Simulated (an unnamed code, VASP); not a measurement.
**One calculation of KI, two programs**

```xyz
4
Lattice="6.0395 0.0000 0.0000 -3.0197 5.2303 0.0000 0.0000 0.0000 6.8885" Properties=species:S:1:pos:R:3 pbc="T T T"
K     0.0000    3.4869   -0.4305
K     3.0197    1.7434    3.0137
I     0.0000    3.4869    3.0137
I     3.0197    1.7434    6.4580
```

Change from the starting cell: uniaxial_z strain -2.1%.

Alike in both runs: task single point; functional r2SCAN; k mesh 6 × 6 × 4; no spin polarisation.

|  | VASP | unnamed code |
| --- | --- | --- |
| version | VASP 6.6.1 | unnamed code |
| potentials or method | VASP PAW PBE potentials, release 64 (K_sv, I) | plane waves, PAW |
| plane-wave cutoff (eV) | 520 | 500 |
| occupations | gaussian, width 0.01 eV | fixed |
| valence electrons in the cell | 32 | 52 |

|  | VASP | unnamed code | unnamed code less VASP |
| --- | --- | --- | --- |
| gap on the k mesh at the Fermi level (eV) | 4.37 | 4.37 | +0.003 |
| pressure (GPa) | 0.3 | 0.3 | 0.00 |
| traceless stress, the component that is largest in VASP (GPa) | 0.40 | 0.40 | -0.006 |

VASP's potentials were made for PBE, not for r2SCAN. VASP's potentials hold 32 valence electrons a cell and the unnamed code's 52, so a difference there can come from the potentials and not from the codes. The unnamed code's warnings: xc potential rough in thin density.

Spin-orbit coupling is off throughout.

How long it took:

- unnamed code: 6.1 s of wall time on 4 threads of an Arm Neoverse V2, started by `dft run input.yaml --threads 4 --pin off --max-ram 3686MiB --backend cpu --events-out ev --progress --plain --runs-dir out`.

Each run was timed once on a host shared with other jobs, which can slow it. A time includes anything else that the run computed. The unnamed code was a development build. These times show the scale of the cost.
